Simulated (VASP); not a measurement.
# Fe (Fd-3m) in VASP: notebook

Fe is run at these levels: LDA, r2SCAN; tasks: electric field gradients.

Everything below comes from runs of VASP 6.6.1. Logs are shortened: lines on timing, memory, paths and dates and some standing lists are left out, and cuts for length are marked.

### Step 1. The cell of the first run

Symmetry: Fd-3m, No. 227, cubic system. The conventional cell has a = 4.872 Å, b = 4.872 Å, c = 4.872 Å, α = 90.00°, β = 90.00°, γ = 90.00°. Within 2.8 Å of Fe (site symmetry -43m) lie 4 Fe at 2.11 Å.

### Step 2. Electric field gradients, LDA, collinear spin, ferromagnetic start

Input file INCAR:

```
SYSTEM = Fe
PREC = Accurate
ENCUT = 520
EDIFF = 1E-8
ISMEAR = -1
SIGMA = 0.03
LREAL = .False.
LASPH = .True.
NELM = 200
ALGO = Normal
ISIF = 2
LWAVE = .False.
LCHARG = .False.
ISPIN = 2
MAGMOM = 3 3
LORBIT = 11
LMAXMIX = 4
LEFG = .True.
NBANDS = 19
GGA_COMPAT = .False.
```

Input file KPOINTS:

```
Automatic mesh
0
Gamma
  13 13 13
  0 0 0
```

Input file POSCAR:

```
Fe
1.0
    0.0000000000      2.4361501015      2.4361501015
    2.4361501015      0.0000000000      2.4361501015
    2.4361501015      2.4361501015      0.0000000000
Fe
2
Direct
    0.0000000000      0.0000000000      0.0000000000
    0.2500000000      0.2500000000      0.2500000000
```

Potentials or basis: VASP PAW LDA potentials, release 64 (Fe).

Command:

```bash
$ cat potpaw_LDA.64/Fe/POTCAR > POTCAR
$ mpirun -np 1 vasp_std > vasp.out
```

OUTCAR:

```text
SYSTEM = Fe
   PREC = Accurate
   ENCUT = 520
   EDIFF = 1E-8
   ISMEAR = -1
   LREAL = .False.
   LASPH = .True.
   NELM = 200
   ISIF = 2
   ISPIN = 2
   LORBIT = 11

 ion  position               nearest neighbor table
   1  0.000  0.000  0.000-   2 2.11   2 2.11   2 2.11   2 2.11
   2  0.250  0.250  0.250-   1 2.11   1 2.11   1 2.11   1 2.11

  LATTYP: Found a face centered cubic cell.
 ALAT       =     4.8723002030

  Lattice vectors:

 A1 = (   0.0000000000,   2.4361501015,   2.4361501015)
 A2 = (   2.4361501015,   0.0000000000,   2.4361501015)
 A3 = (   2.4361501015,   2.4361501015,   0.0000000000)

Analysis of symmetry for initial positions (statically):
=====================================================================
 Subroutine PRICEL returns:
 Original cell was already a primitive cell.

 Routine SETGRP: Setting up the symmetry group for a
 face centered cubic supercell.

 Subroutine GETGRP returns: Found 48 space group operations
 (whereof 24 operations were pure point group operations)
 out of a pool of 48 trial point group operations.

The static configuration has the point symmetry T_d .
 The point group associated with its full space group is O_h .

Analysis of symmetry for dynamics (positions and initial velocities):
=====================================================================
 Subroutine PRICEL returns:
 Original cell was already a primitive cell.

 Routine SETGRP: Setting up the symmetry group for a
 face centered cubic supercell.

 Subroutine GETGRP returns: Found 48 space group operations
 (whereof 24 operations were pure point group operations)
 out of a pool of 48 trial point group operations.

The dynamic configuration has the point symmetry T_d .
 The point group associated with its full space group is O_h .

Analysis of structural, dynamic, and magnetic symmetry:
=====================================================================
 Subroutine PRICEL returns:
 Original cell was already a primitive cell.

 Routine SETGRP: Setting up the symmetry group for a
 face centered cubic supercell.

 Subroutine GETGRP returns: Found 48 space group operations
 (whereof 24 operations were pure point group operations)
 out of a pool of 48 trial point group operations.
[... 162 lines left out ...]
  band No.  band energies     occupation
      1      -3.2313      1.00000
      2       0.6250      1.00000
      3       0.6250      1.00000
      4       0.9402      1.00000
      5       0.9402      1.00000
      6       0.9402      1.00000
[... 517 lines left out ...]
     18      21.8212      0.00000
     19      23.4059      0.00000

 [... further k-points ...]

 spin component 2

 k-point     1 :       0.0000    0.0000    0.0000
  band No.  band energies     occupation
      1      -3.2313      1.00000
      2       0.6250      1.00000
      3       0.6250      1.00000
      4       0.9402      1.00000
      5       0.9402      1.00000
      6       0.9402      1.00000
[... 517 lines left out ...]
     18      21.8212      0.00000
     19      23.4059      0.00000

 [... further k-points ...]
[... 5 lines left out ...]
  --------------------------------------------------------------------------------------
  -------------------------------------------------------------------------------------
  Total       -2.3932117     -2.3932117     -2.3932117     -0.0000000      0.0000000      0.0000000
  in kB     -132.6018490   -132.6018490   -132.6018490     -0.0000000      0.0000000      0.0000000
  external PRESSURE =    -132.6018490 kB  Pullay stress =       0.0000000 kB

 VOLUME and BASIS-vectors are now :
 -----------------------------------------------------------------------------
  energy-cutoff  :      520.00
  volume of cell :       28.92
      direct lattice vectors                 reciprocal lattice vectors
     0.000000000  2.436150101  2.436150101    -0.205241869  0.205241869  0.205241869
     2.436150101  0.000000000  2.436150101     0.205241869 -0.205241869  0.205241869
     2.436150101  2.436150101  0.000000000     0.205241869  0.205241869 -0.205241869

 POSITION                                       TOTAL-FORCE (eV/Angst)
 -----------------------------------------------------------------------------------
      0.00000      0.00000      0.00000        -0.000000     -0.000000     -0.000000
      1.21808      1.21808      1.21808         0.000000      0.000000      0.000000
 -----------------------------------------------------------------------------------
    total drift:                                0.000000      0.000000      0.000000

  FREE ENERGIE OF THE ION-ELECTRON SYSTEM (eV)
  ---------------------------------------------------
  free  energy   TOTEN  =       -16.1803021205 eV

  energy  without entropy=      -16.1732662401  energy(sigma->0) =      -16.17678418

 Electric field gradients (V/A^2)
---------------------------------------------------------------------
 ion       V_xx      V_yy      V_zz      V_xy      V_xz      V_yz
---------------------------------------------------------------------
   1      -0.000    -0.000    -0.000     0.001     0.001     0.001
   2      -0.000    -0.000    -0.000     0.001     0.001     0.001
---------------------------------------------------------------------

 Electric field gradients after diagonalization (V/A^2)
 (convention: |V_zz| > |V_xx| > |V_yy|)
----------------------------------------------------------------------
 ion       V_xx      V_yy      V_zz     asymmetry (V_yy - V_xx)/ V_zz
----------------------------------------------------------------------
   1      -0.001    -0.001     0.002       0.000
   2      -0.001    -0.001     0.002       0.000
----------------------------------------------------------------------

           NMR quadrupolar parameters

 Cq : quadrupolar parameter    Cq=e*Q*V_zz/h
 eta: asymmetry parameters     (V_yy - V_xx)/ V_zz
 Q  : nuclear electric quadrupole moment in mb (millibarn)
----------------------------------------------------------------------
 ion       Cq(MHz)       eta       Q (mb)
----------------------------------------------------------------------
   1       0.000       0.000       1.000
   2       0.000       0.000       1.000
----------------------------------------------------------------------

 total charge

# of ion       s       p       d       tot
------------------------------------------
    1        0.586   0.434   6.469   7.489
    2        0.586   0.434   6.469   7.489
--------------------------------------------------
tot          1.173   0.869  12.937  14.979

 magnetization (x)

# of ion       s       p       d       tot
------------------------------------------
    1       -0.000  -0.000   0.000   0.000
    2       -0.000  -0.000   0.000   0.000
--------------------------------------------------
tot         -0.000  -0.000   0.000   0.000
```

OSZICAR:

```text
N       E                     dE             d eps       ncg     rms          rms(c)
DAV:   1     0.894005596768E+02    0.89401E+02   -0.74002E+03  6616   0.108E+03
DAV:   2    -0.121758487577E+02   -0.10158E+03   -0.89147E+02  6393   0.202E+02
DAV:   3    -0.161631806762E+02   -0.39873E+01   -0.38164E+01  7078   0.550E+01
DAV:   4    -0.162042010894E+02   -0.41020E-01   -0.40996E-01  7324   0.530E+00
DAV:   5    -0.162048283925E+02   -0.62730E-03   -0.62729E-03  7266   0.598E-01    0.186E+01
DAV:   6    -0.164326474747E+02   -0.22782E+00   -0.68019E+00  7700   0.497E+01    0.381E+00
DAV:   7    -0.161965969477E+02    0.23605E+00   -0.86106E-01  7769   0.185E+01    0.268E+00
DAV:   8    -0.161866139926E+02    0.99830E-02   -0.20698E-02  7613   0.218E+00    0.972E-01
DAV:   9    -0.161819056127E+02    0.47084E-02   -0.33316E-03  8842   0.692E-01    0.531E-01
DAV:  10    -0.161801405753E+02    0.17650E-02   -0.57281E-04  8366   0.265E-01    0.172E-01
DAV:  11    -0.161803044147E+02   -0.16384E-03   -0.72576E-05  8460   0.161E-01    0.311E-02
DAV:  12    -0.161803017819E+02    0.26328E-05   -0.41849E-06  8457   0.277E-02    0.132E-02
DAV:  13    -0.161803021055E+02   -0.32358E-06   -0.69387E-07  8842   0.139E-02    0.118E-02
DAV:  14    -0.161803021014E+02    0.40532E-08   -0.25106E-07  8283   0.103E-02    0.257E-03
DAV:  15    -0.161803021206E+02   -0.19180E-07   -0.20433E-08  6916   0.250E-03    0.337E-04
DAV:  16    -0.161803021205E+02    0.91404E-10   -0.94895E-10  3765   0.293E-04
   1 F= -.16180302E+02 E0= -.16176784E+02  d E =-.703588E-02  mag=     0.0000
```

stdout:

```text
POSCAR found type information on POSCAR Fe
 POSCAR found :  1 types and       2 ions
 scaLAPACK will be used
 LDA part: xc-table for (Slater(with rela. corr.)+CA(PZ))
 , standard interpolation
 POSCAR, INCAR and KPOINTS ok, starting setup
 FFT: planning ... GRIDC
 FFT: planning ... GRID_SOFT
 FFT: planning ... GRID
 WAVECAR not read
 entering main loop
ion   1

ion   2
```

Run time: 56 s. Hardware: 1 thread of Intel Xeon 6975P-C (Granite Rapids), shared host; peak memory 0.19 GiB.

What came out:

```yaml
Free_energy: -16.1803 eV
Pressure: -13.3 GPa
Band_gap_on_the_k_mesh: zero (filled and empty bands overlap)
Net_moment: 0.00 μB per cell
Valence_electrons_inside_the_program's_atomic_spheres: Fe 7.49
```

Levels at points of the mesh, in eV from the Fermi level:
Spin up:
| k point | band 5 | band 6 | band 7 | band 8 | band 9 | band 10 | band 11 | band 12 |
| --- | --- | --- | --- | --- | --- | --- | --- | --- |
| (0.00, 0.00, 0.00) | -2.43 | -2.43 | -0.39 | -0.39 | -0.39 | 1.25 | 1.25 | 14.33 |
Spin down:
| k point | band 5 | band 6 | band 7 | band 8 | band 9 | band 10 | band 11 | band 12 |
| --- | --- | --- | --- | --- | --- | --- | --- | --- |
| (0.00, 0.00, 0.00) | -2.43 | -2.43 | -0.39 | -0.39 | -0.39 | 1.25 | 1.25 | 14.33 |

Caveat: the starting moments collapsed, and a magnetic state may lie lower; without QUAD_EFG the Cq values of the log hold for a quadrupole moment of 1 mb, not for the nuclei.

### Step 3. Electric field gradients, r2SCAN, collinear spin, ferromagnetic start

POSCAR is that of step 2.

Input file INCAR.step1:

```
PREC     = Accurate       # precision mode
ENCUT    = 580            # plane-wave cutoff, eV
ISMEAR   = -1             # smearing method
SIGMA    = 0.03           # smearing width, eV
LREAL    = False          # projectors in reciprocal space
LASPH    = True           # aspherical terms in the spheres
NELM     = 200            # most SCF steps
ISPIN    = 2              # spin polarisation
MAGMOM   = 3 3            # initial moments
LMAXMIX  = 4              # l up to which the mixer works
NBANDS   = 19             # bands
GGA      = PE             # functional
ALGO     = Normal         # electronic algorithm
EDIFF    = 1E-5           # SCF threshold, eV
LWAVE    = True           # write WAVECAR
LCHARG   = False          # write CHGCAR
GGA_COMPAT= False
```

Input file INCAR.step2:

```
PREC     = Accurate       # precision mode
ENCUT    = 580            # plane-wave cutoff, eV
EDIFF    = 1E-8           # SCF threshold, eV
ISMEAR   = -1             # smearing method
SIGMA    = 0.03           # smearing width, eV
LREAL    = False          # projectors in reciprocal space
LASPH    = True           # aspherical terms in the spheres
NELM     = 200            # most SCF steps
ALGO     = Normal         # electronic algorithm
ISIF     = 2              # what is computed and relaxed
LWAVE    = False          # write WAVECAR
LCHARG   = False          # write CHGCAR
ISPIN    = 2              # spin polarisation
MAGMOM   = 3 3            # initial moments
LORBIT   = 11             # projections on sites
LMAXMIX  = 4              # l up to which the mixer works
METAGGA  = R2SCAN         # meta-GGA
LMIXTAU  = True         
LEFG     = True         
NBANDS   = 19             # bands
ISTART   = 1            
GGA_COMPAT= False
```

Input file KPOINTS:

```
regular mesh
0
Gamma
  13 13 13
```

Potentials or basis: VASP PAW PBE potentials, release 64 (Fe).

Command:

```bash
$ cat potpaw_PBE.64/Fe/POTCAR > POTCAR
$ cp INCAR.step1 INCAR
$ mpirun -np 1 vasp_std > vasp.out
$ cp INCAR.step2 INCAR
$ mpirun -np 1 vasp_std > vasp.out
```

OUTCAR:

```text
PREC = Accurate
   ENCUT = 580
   EDIFF = 1E-8
   ISMEAR = -1
   LREAL = False
   LASPH = True
   NELM = 200
   ISIF = 2
   ISPIN = 2
   LORBIT = 11
   METAGGA = R2SCAN
   ISTART = 1

 ion  position               nearest neighbor table
   1  0.000  0.000  0.000-   2 2.11   2 2.11   2 2.11   2 2.11
   2  0.250  0.250  0.250-   1 2.11   1 2.11   1 2.11   1 2.11

  LATTYP: Found a face centered cubic cell.
 ALAT       =     4.8723002030

  Lattice vectors:

 A1 = (   0.0000000000,   2.4361501015,   2.4361501015)
 A2 = (   2.4361501015,   0.0000000000,   2.4361501015)
 A3 = (   2.4361501015,   2.4361501015,   0.0000000000)

Analysis of symmetry for initial positions (statically):
=====================================================================
 Subroutine PRICEL returns:
 Original cell was already a primitive cell.

 Routine SETGRP: Setting up the symmetry group for a
 face centered cubic supercell.

 Subroutine GETGRP returns: Found 48 space group operations
 (whereof 24 operations were pure point group operations)
 out of a pool of 48 trial point group operations.

The static configuration has the point symmetry T_d .
 The point group associated with its full space group is O_h .

Analysis of symmetry for dynamics (positions and initial velocities):
=====================================================================
 Subroutine PRICEL returns:
 Original cell was already a primitive cell.

 Routine SETGRP: Setting up the symmetry group for a
 face centered cubic supercell.
[... 1236 lines left out ...]

 [... further k-points ...]
[... 5 lines left out ...]
  --------------------------------------------------------------------------------------
  -------------------------------------------------------------------------------------
  Total       -1.2725297     -1.2725297     -1.2725297     -0.0000000     -0.0000000     -0.0000000
  in kB      -70.5076732    -70.5076732    -70.5076732     -0.0000000     -0.0000000     -0.0000000
  external PRESSURE =     -70.5076732 kB  Pullay stress =       0.0000000 kB

 VOLUME and BASIS-vectors are now :
 -----------------------------------------------------------------------------
  energy-cutoff  :      580.00
  volume of cell :       28.92
      direct lattice vectors                 reciprocal lattice vectors
     0.000000000  2.436150101  2.436150101    -0.205241869  0.205241869  0.205241869
     2.436150101  0.000000000  2.436150101     0.205241869 -0.205241869  0.205241869
     2.436150101  2.436150101  0.000000000     0.205241869  0.205241869 -0.205241869

 POSITION                                       TOTAL-FORCE (eV/Angst)
 -----------------------------------------------------------------------------------
      0.00000      0.00000      0.00000        -0.000000     -0.000000     -0.000000
      1.21808      1.21808      1.21808         0.000000      0.000000      0.000000
 -----------------------------------------------------------------------------------
    total drift:                                0.000000      0.000000      0.000000

  FREE ENERGIE OF THE ION-ELECTRON SYSTEM (eV)
  ---------------------------------------------------
  free  energy   TOTEN  =       -25.0230981801 eV

  energy  without entropy=      -25.0162837128  energy(sigma->0) =      -25.01969095

 Electric field gradients (V/A^2)
---------------------------------------------------------------------
 ion       V_xx      V_yy      V_zz      V_xy      V_xz      V_yz
---------------------------------------------------------------------
   1      -0.000     0.000     0.000     0.001     0.001     0.001
   2       0.000     0.000    -0.000     0.001     0.001     0.001
---------------------------------------------------------------------

 Electric field gradients after diagonalization (V/A^2)
 (convention: |V_zz| > |V_xx| > |V_yy|)
----------------------------------------------------------------------
 ion       V_xx      V_yy      V_zz     asymmetry (V_yy - V_xx)/ V_zz
----------------------------------------------------------------------
   1      -0.001    -0.001     0.002       0.000
   2      -0.001    -0.001     0.002       0.000
----------------------------------------------------------------------

           NMR quadrupolar parameters

 Cq : quadrupolar parameter    Cq=e*Q*V_zz/h
 eta: asymmetry parameters     (V_yy - V_xx)/ V_zz
 Q  : nuclear electric quadrupole moment in mb (millibarn)
----------------------------------------------------------------------
 ion       Cq(MHz)       eta       Q (mb)
----------------------------------------------------------------------
   1       0.000       0.000       1.000
   2       0.000       0.000       1.000
----------------------------------------------------------------------

 total charge

# of ion       s       p       d       tot
------------------------------------------
    1        0.594   0.453   6.461   7.508
    2        0.594   0.453   6.461   7.508
--------------------------------------------------
tot          1.188   0.905  12.922  15.015

 magnetization (x)

# of ion       s       p       d       tot
------------------------------------------
    1       -0.000  -0.000   0.000   0.000
    2       -0.000  -0.000   0.000   0.000
--------------------------------------------------
tot         -0.000  -0.000   0.000   0.000
```

OUTCAR.step1:

```text
PREC = Accurate
   ENCUT = 580
   ISMEAR = -1
   LREAL = False
   LASPH = True
[... 1302 lines left out ...]
      0.00000      0.00000      0.00000         0.000000     -0.000000     -0.000000
      1.21808      1.21808      1.21808        -0.000000      0.000000      0.000000
 -----------------------------------------------------------------------------------
    total drift:                                0.000000      0.000000      0.000000

  FREE ENERGIE OF THE ION-ELECTRON SYSTEM (eV)
  ---------------------------------------------------
  free  energy   TOTEN  =       -13.9958416345 eV

  energy  without entropy=      -13.9887827383  energy(sigma->0) =      -13.99231219
```

Run time: 4.2 min. Hardware: 1 thread of Intel Xeon 6975P-C (Granite Rapids), shared host; peak memory 0.23 GiB.

Results:

| Property | Result |
| --- | --- |
| Free energy | -25.0231 eV |
| Pressure | -7.1 GPa |
| Band gap on the k mesh | zero (filled and empty bands overlap) |
| Net moment | 0.00 μB per cell |
| Valence electrons inside the program's atomic spheres | Fe 7.51 |

Levels at points of the mesh, in eV from the Fermi level:
Spin up:
| k point | band 6 | band 7 | band 8 | band 9 | band 10 | band 11 |
| --- | --- | --- | --- | --- | --- | --- |
| (0.00, 0.00, 0.00) | -2.61 | -0.37 | -0.37 | -0.37 | 1.28 | 1.28 |
Spin down:
```csv
k point,band 4,band 5,band 6,band 7,band 8,band 9,band 10,band 11,band 12,band 13
"(0.00, 0.00, 0.00)",-2.61,-2.61,-2.61,-0.37,-0.37,-0.37,1.28,1.28,14.83,14.83
```

Caveat: the starting moments collapsed, and a magnetic state may lie lower; without QUAD_EFG the Cq values of the log hold for a quadrupole moment of 1 mb, not for the nuclei; the PAW data sets were made with another functional, which shifts forces and pressure a little.
